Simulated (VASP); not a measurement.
Input of a VASP 6.6.1 run:

File INCAR:

```
PREC = Accurate
ENCUT = 520
EDIFF = 1E-7
ISMEAR = -1
SIGMA = 0.01
LREAL = False
LASPH = True
NELM = 100
ALGO = Normal
ISIF = 2
LWAVE = False
LCHARG = False
GGA = CA
IBRION = 2
NSW = 80
EDIFFG = -0.01
```

File KPOINTS:

```
Automatic mesh
0
Gamma
  1 1 1
```

POSCAR

```
Cl
1.0
   12.0000000000      0.0000000000      0.0000000000
    0.0000000000     12.3000000000      0.0000000000
    0.0000000000      0.0000000000     12.6000000000
Cl
2
Direct
    0.5000000000      0.5000000000      0.4206349206
    0.5000000000      0.5000000000      0.5793650794
```

Potentials or basis: VASP PAW LDA potentials, release 64 (Cl).

Run with:

```sh
$ cat potpaw_LDA.64/Cl/POTCAR > POTCAR
$ mpirun -np 1 vasp_gam > vasp.out
```

Task: What does it give for the gap between the frontier levels?

Result: 3.08 eV.

Task: What does it give for the energy gained by relaxing?

Result: 4.0 meV/atom.

Final structure:
```
CELL_PARAMETERS angstrom
12.00000 0.00000 0.00000
0.00000 12.30000 0.00000
0.00000 0.00000 12.60000
ATOMIC_POSITIONS crystal
Cl 0.50000 0.50000 0.42177
Cl 0.50000 0.50000 0.57823
```

The LDA relaxation behind this (2 atoms in its input) took 1.9 min of wall time on one MPI rank of AMD EPYC 7R43 (Zen 3). The host was shared with other jobs, which can slow a run.
